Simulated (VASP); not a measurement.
# InP (F-43m) in VASP: single point with PBE

Aim: the single point of InP with PBE.

Program: VASP 6.6.1. These are calculated values, not measurements. Logs are shortened: lines on timing, memory, paths and dates and some standing lists are left out, and cuts for length are marked.

## 1. The cell of the first run

The structure is cubic, space group F-43m (No. 216). Conventional cell: a = 5.960 Å, b = 5.960 Å, c = 5.960 Å, α = 90.00°, β = 90.00°, γ = 90.00°. In (site symmetry -43m) has 4 P at 2.58 Å within 3.4 Å. Within 3.4 Å of P (site symmetry -43m) lie 4 In at 2.58 Å.

## 2. Single point, PBE

Contents of INCAR:

```
SYSTEM = InP
PREC = Accurate ; ENCUT = 500
EDIFF = 1E-6 ; ISMEAR = 0
SIGMA = 0.02 ; LREAL = .False.
LASPH = .True. ; NELM = 120
ALGO = Normal ; ISIF = 2
LWAVE = .False. ; LCHARG = .True.
GGA = PE ; LELF = .True.
LVHAR = .True. ; NBANDS = 16
GGA_COMPAT = .False.
```

Contents of KPOINTS:

```
regular mesh
0
Gamma
  8 8 8
  0 0 0
```

Contents of POSCAR:

```
InP
1.0
    0.0000000000      2.9799785065      2.9799785065
    2.9799785065      0.0000000000      2.9799785065
    2.9799785065      2.9799785065      0.0000000000
In P
1 1
Direct
    0.0000000000      0.0000000000      0.0000000000
    0.2500000000      0.2500000000      0.2500000000
```

Potentials or basis: VASP PAW PBE potentials, release 64 (In_d, P).

Launch:

```console
cat potpaw_PBE.64/In_d/POTCAR potpaw_PBE.64/P/POTCAR > POTCAR
mpirun -np 1 vasp_std > vasp.out
```

OUTCAR:

```text
SYSTEM = InP
   PREC = Accurate
   ENCUT = 500
   EDIFF = 1E-6
   ISMEAR = 0
   LREAL = .False.
   LASPH = .True.
   NELM = 120
   ISIF = 2
   GGA = PE

 ion  position               nearest neighbor table
   1  0.000  0.000  0.000-   2 2.58   2 2.58   2 2.58   2 2.58
   2  0.250  0.250  0.250-   1 2.58   1 2.58   1 2.58   1 2.58

  LATTYP: Found a face centered cubic cell.
 ALAT       =     5.9599570130

  Lattice vectors:

 A1 = (   0.0000000000,   2.9799785065,   2.9799785065)
 A2 = (   2.9799785065,   0.0000000000,   2.9799785065)
 A3 = (   2.9799785065,   2.9799785065,   0.0000000000)

Analysis of symmetry for initial positions (statically):
=====================================================================
 Subroutine PRICEL returns:
 Original cell was already a primitive cell.

 Routine SETGRP: Setting up the symmetry group for a
 face centered cubic supercell.

 Subroutine GETGRP returns: Found 24 space group operations
 (whereof 24 operations were pure point group operations)
 out of a pool of 48 trial point group operations.

The static configuration has the point symmetry T_d .

Analysis of symmetry for dynamics (positions and initial velocities):
=====================================================================
 Subroutine PRICEL returns:
 Original cell was already a primitive cell.

 Routine SETGRP: Setting up the symmetry group for a
 face centered cubic supercell.

 Subroutine GETGRP returns: Found 24 space group operations
 (whereof 24 operations were pure point group operations)
 out of a pool of 48 trial point group operations.

The dynamic configuration has the point symmetry T_d .

 Subroutine INISYM returns: Found 24 space group operations
 (whereof 24 operations are pure point group operations),
 and found     1 'primitive' translations

----------------------------------------------------------------------------------------

                                     Primitive cell

  volume of cell :      52.9260

  direct lattice vectors                    reciprocal lattice vectors
     0.000000000  2.979978507  2.979978507    -0.167786445  0.167786445  0.167786445
     2.979978507  0.000000000  2.979978507     0.167786445 -0.167786445  0.167786445
     2.979978507  2.979978507  0.000000000     0.167786445  0.167786445 -0.167786445
[... 74 lines left out ...]
 SYSTEM =  InP
   PREC   = accura    normal or accurate (medium, high low for compatibility)
   ISTART =      0    job   : 0-new  1-cont  2-samecut
   ICHARG =      2    charge: 1-file 2-atom 10-const
   ISPIN  =      1    spin polarized calculation?
   LNONCOLLINEAR =      F non collinear calculations
   LSORBIT =      F    spin-orbit coupling
   LASPH  =      T    aspherical Exc in radial PAW
   ENCUT  =  500.0 eV  36.75 Ry    6.06 a.u.   7.68  7.68  7.68*2*pi/ulx,y,z
   NELM   =    120;   NELMIN=  2; NELMDL= -5     # of ELM steps
   EDIFF  = 0.1E-05   stopping-criterion for ELM
   LREAL  =      F    real-space projection
   EDIFFG = 0.1E-04   stopping-criterion for IOM
   NSW    =      0    number of steps for IOM
   IBRION =     -1    ionic relax: 0-MD 1-quasi-New 2-CG
   NFREE  =      0    steps in history (QN), initial steepest desc. (CG)
   ISIF   =      2    stress and relaxation
   ISYM   =      2    0-nonsym 1-usesym 2-fastsym
   POTIM  = 0.5000    time-step for ionic-motion
   TEBEG  =    0.0;   TEEND  =   0.0 temperature during run
   PSTRESS=    0.0 pullay stress
   NELECT =      18.0000    total number of electrons
   NUPDOWN=      -1.0000    fix difference up-down
   EMIN   =  10.00;   EMAX   =-10.00  energy-range for DOS
   EFERMI =   0.00;   METHOD = LEGACY
   ISMEAR =     0;   SIGMA  =   0.02  broadening in eV -4-tet -1-fermi 0-gaus
   EFERMI_NEDOS =   21; number of points for ismear=-14 and -15
   IALGO  =     38    algorithm
   IMIX   =      4    mixing-type and parameters
     AMIX     =   0.40;   BMIX     =  1.00
     AMIX_MAG =   1.60;   BMIX_MAG =  1.00
  volume/ion in A,a.u.               =      26.46       178.58
  Fermi-wavevector in a.u.,A,eV,Ry     =   1.142727  2.159441 17.766832  1.305825
  Thomas-Fermi vector in A             =   2.279424
   LORBIT       =      0    0 simple, 1 ext, 2 COOP (PROOUT), +10 PAW based schemes
   GGA     = PE    functional components
   LHFCALC =     F    Hartree Fock is set to
   AEXX    =    0.0000 exact exchange contribution
   IVDW    =     0    specifies the selected vdW correction
   LEPSILON=     F    determine dielectric tensor
   LRPA    =     F    only Hartree local field effects (RPA)
 non-spin polarized calculation
 Gauss-broadening in eV      SIGMA  =   0.02
  energy-cutoff  :      500.00
  volume of cell :       52.93
 maximum number of plane-waves:      1363
   NGX = 15   NGY = 15   NGZ = 15

 number of electron      18.0000005 magnetization

 Free energy of the ion-electron system (eV)
  ---------------------------------------------------
  ext. energy  EPLUGINS =         0.00000000
  ---------------------------------------------------
  free energy    TOTEN  =        -8.40624877 eV

  energy without entropy =       -8.40624877  energy(sigma->0) =       -8.40624877

 E-fermi :   4.7563     XC(G=0):  -9.0621

 val. band max:        4.6548725574   @ k =   0.0000   0.0000   0.0000
 cond. band min:       5.0923987631   @ k =   0.0000   0.0000   0.0000
 fundamental gap:      0.4375262057
 Fermi energy:         4.7562701643

 k-point     1 :       0.0000    0.0000    0.0000
  band No.  band energies     occupation
      1      -9.4409      2.00000
      2      -9.4409      2.00000
      3      -9.4409      2.00000
      4      -9.3125      2.00000
      5      -9.3125      2.00000
      6      -6.5304      2.00000
[... 433 lines left out ...]
      3      -9.3832      2.00000
      4      -9.3165      2.00000
      5      -9.3014      2.00000
      6      -4.6768      2.00000
[... 8 lines left out ...]
     15      15.2229      0.00000
     16      15.7942      0.00000

 [... further k-points ...]
[... 5 lines left out ...]
  --------------------------------------------------------------------------------------
  -------------------------------------------------------------------------------------
  Total       -0.0235259     -0.0235259     -0.0235259     -0.0000000      0.0000000      0.0000000
  in kB       -0.7121771     -0.7121771     -0.7121771     -0.0000000      0.0000000      0.0000000
  external PRESSURE =      -0.7121771 kB  Pullay stress =       0.0000000 kB

 VOLUME and BASIS-vectors are now :
 -----------------------------------------------------------------------------
  energy-cutoff  :      500.00
  volume of cell :       52.93
      direct lattice vectors                 reciprocal lattice vectors
     0.000000000  2.979978507  2.979978507    -0.167786445  0.167786445  0.167786445
     2.979978507  0.000000000  2.979978507     0.167786445 -0.167786445  0.167786445
     2.979978507  2.979978507  0.000000000     0.167786445  0.167786445 -0.167786445

 POSITION                                       TOTAL-FORCE (eV/Angst)
 -----------------------------------------------------------------------------------
      0.00000      0.00000      0.00000         0.000000      0.000000      0.000000
      1.48999      1.48999      1.48999        -0.000000     -0.000000     -0.000000
 -----------------------------------------------------------------------------------
    total drift:                               -0.000000     -0.000000     -0.000000

  FREE ENERGIE OF THE ION-ELECTRON SYSTEM (eV)
  ---------------------------------------------------
  free  energy   TOTEN  =        -8.4062487699 eV

  energy  without entropy=       -8.4062487699  energy(sigma->0) =       -8.40624877
```

stdout:

```text
POSCAR found type information on POSCAR InP
 POSCAR found :  2 types and       2 ions
 scaLAPACK will be used
 LDA part: xc-table for (Slater+PW92), standard interpolation
 POSCAR, INCAR and KPOINTS ok, starting setup
 FFT: planning ... GRIDC
 FFT: planning ... GRID_SOFT
 FFT: planning ... GRID
 WAVECAR not read
 entering main loop
```

Wall time 18 s (1 thread of Intel Xeon 8481C, shared host); peak memory 0.18 GiB.

What came out:

```
Free energy            : -8.4062 eV
Pressure               : -0.1 GPa
Band gap on the k mesh : 0.44 eV
```

Levels at points of the mesh, in eV from the valence-band top:
| k point | band 5 | band 6 | band 7 | band 8 | band 9 | band 10 | band 11 | band 12 | band 13 | band 14 |
| --- | --- | --- | --- | --- | --- | --- | --- | --- | --- | --- |
| (0.00, 0.00, 0.00) | -13.97 | -11.19 | 0.00 | 0.00 | 0.00 | 0.44 | 4.09 | 4.09 | 4.09 | 8.35 |
| (0.50, 0.00, 0.00) | -13.96 | -9.62 | -5.47 | -0.90 | -0.90 | 1.38 | 4.80 | 4.80 | 6.99 | 9.26 |
| (0.50, 0.50, 0.00) | -13.94 | -9.02 | -5.54 | -2.16 | -2.16 | 1.85 | 2.26 | 8.91 | 9.26 | 9.26 |

Caveat: semilocal functionals underestimate gaps, and a narrow one can read as zero; spin-orbit coupling is left out, which moves the levels of the heavy elements.
